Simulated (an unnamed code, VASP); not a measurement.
**AlP: VASP beside the unnamed code**

```xyz
4
Lattice="3.9263 0.0000 0.0000 -1.9632 3.4003 0.0000 0.0000 0.0000 17.5175" Properties=species:S:1:pos:R:3 pbc="T T T"
Al    0.0000    2.2669    4.9651
Al    0.0000    3.4003    7.4330
P     1.9632    1.1334    4.5000
P    -1.9632    4.5337    7.8980
```

Alike in both runs: task single point; functional PBE; dispersion D3(BJ); k mesh 9 × 9 × 1; no spin polarisation.

|  | VASP | unnamed code |
| --- | --- | --- |
| version | VASP 6.6.1 | unnamed code |
| potentials or method | VASP PAW PBE potentials, release 64 (Al, P), cutoff 400 eV | scalar-relativistic, plane waves, PAW |
| occupations | fermi-dirac, width 0.05 eV | fermi-dirac, width 0.01 eV |
| valence electrons in the cell | 16 | 16 |

```csv
,VASP,unnamed code,unnamed code less VASP
gap on the k mesh at the Fermi level (eV),0.52,0.52,-0.001
rms of the force components (eV/Å),0.314,0.314,+0.0001
```

Cost of the runs:

- unnamed code: 7.5 s of wall time on 1 thread of an AMD EPYC 7R32 (Zen 2), started by `dft run input.yaml --threads 1 --pin off --max-ram 3072MiB --backend cpu --events-out ev --progress --plain --runs-dir out`.

Each time is that of a single run on a shared host, so it is rough. A time includes anything else that the run computed. The unnamed code was a development build. These times show the scale of the cost.
